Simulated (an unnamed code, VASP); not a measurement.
**Two plane-wave programs on Cs2Au**

```
Cs Au
1.0
    -5.27077   -0.00235    0.00432
     0.00748   -0.10410   -8.95793
    -0.00613   -9.08370   -0.10987
Cs Au
4 2
Direct
  0.99991 0.77571 0.67082
  0.49851 0.77466 0.17140
  0.50043 0.22473 0.82843
  0.00105 0.22487 0.32937
  0.99917 0.99959 0.00017
  0.50093 0.00043 0.49982
```

Change from the starting cell: cell x2, atoms moved at random (sigma 0.1 Å) and cell strained at random (1.5 %), then relaxed without symmetry.

Alike in both runs: functional PBE; k mesh 4 × 4 × 4; occupations gaussian, width 0.2 eV; no spin polarisation.

The unnamed code relaxed the structure, and its values are those at the end. VASP's run is a single point on that final structure, the one shown.

|  | VASP | unnamed code |
| --- | --- | --- |
| version | VASP 6.6.1 | unnamed code |
| potentials or method | VASP PAW PBE potentials, release 64 (Cs_sv, Au) | scalar-relativistic, plane waves, PAW |
| plane-wave cutoff (eV) | 520 | 420 |
| valence electrons in the cell | 58 | 74 |

|  | VASP | unnamed code | unnamed code less VASP |
| --- | --- | --- | --- |
| gap on the k mesh at the Fermi level (eV) | none | none | - |
| pressure (GPa) | 0.0 | 0.0 | 0.00 |
| rms of the force components (eV/Å) | 0.003 | 0.005 | +0.0023 |

A gap of «none» marks a metal or a gap that the smearing closes. The functional is the same, so the differences come from potentials, cutoffs and numerics. VASP's potentials hold 58 valence electrons a cell and the unnamed code's 74, so a difference there can come from the potentials and not from the codes.

Neither program's run includes spin-orbit coupling.

Time and hardware:

|  | unnamed code | VASP |
| --- | --- | --- |
| wall time | 267 s | not given |
| run on | 1 thread | 1 core |
| processor | Intel Xeon Platinum 8375C (Ice Lake) | Intel Xeon Platinum 8488C (Sapphire Rapids) |
| launch command | `dft run input.yaml --threads 1 --pin off --max-ram 2048MiB --backend cpu --events-out ev --progress --plain --runs-dir out` | `mpirun -np 1 vasp_std > vasp.out` |

Each time is that of a single run on a shared host, so it is rough. The unnamed code's time covers its whole relaxation, of 5 steps. The unnamed code was a development build.
